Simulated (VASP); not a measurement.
## Mn: single point with RPBE

The system is Mn.

```xyz
1
Lattice="0.0000 1.6903 1.6903 1.6903 0.0000 1.6903 1.6903 1.6903 0.0000" Properties=species:S:1:pos:R:3 pbc="T T T"
Mn    0.0000    0.0000    0.0000
```

This cell differs from its parent crystal: volume scaled by 0.88.

```yaml
Program: VASP 6.6.1
Task: single point
Functional: RPBE
Potentials_or_basis: VASP PAW PBE potentials, release 64 (Mn_pv)
Cutoff: 520 eV
k_mesh: 17 × 17 × 17
Occupations: fermi-dirac, width 0.1 eV
Spin: no spin polarisation
Dipole_correction: no
Further_INCAR_settings: ALGO = Normal; EDIFF = 1e-06; NBANDS = 12
```

| Property | Result |
| --- | --- |
| Pressure | 44.8 GPa |

Levels at points of the mesh, in eV from the Fermi level:
| k point | band 3 | band 4 | band 5 | band 6 | band 7 | band 8 | band 9 | band 10 | band 11 | band 12 |
| --- | --- | --- | --- | --- | --- | --- | --- | --- | --- | --- |
| (0.00, 0.00, 0.00) | -47.64 | -8.78 | -1.34 | -1.34 | -1.34 | 0.64 | 0.64 | 22.08 | 28.67 | 28.67 |

Wall time 14 s on 1 thread of AMD EPYC 7R13 Processor (Zen 3) (shared host), peak memory 0.1 GiB.

Caveat: the PAW data sets were made with another functional, which shifts forces and pressure a little; the run has no spin polarisation. Spin polarisation is off, so any magnetic state and its effect on volume and gap are missing.
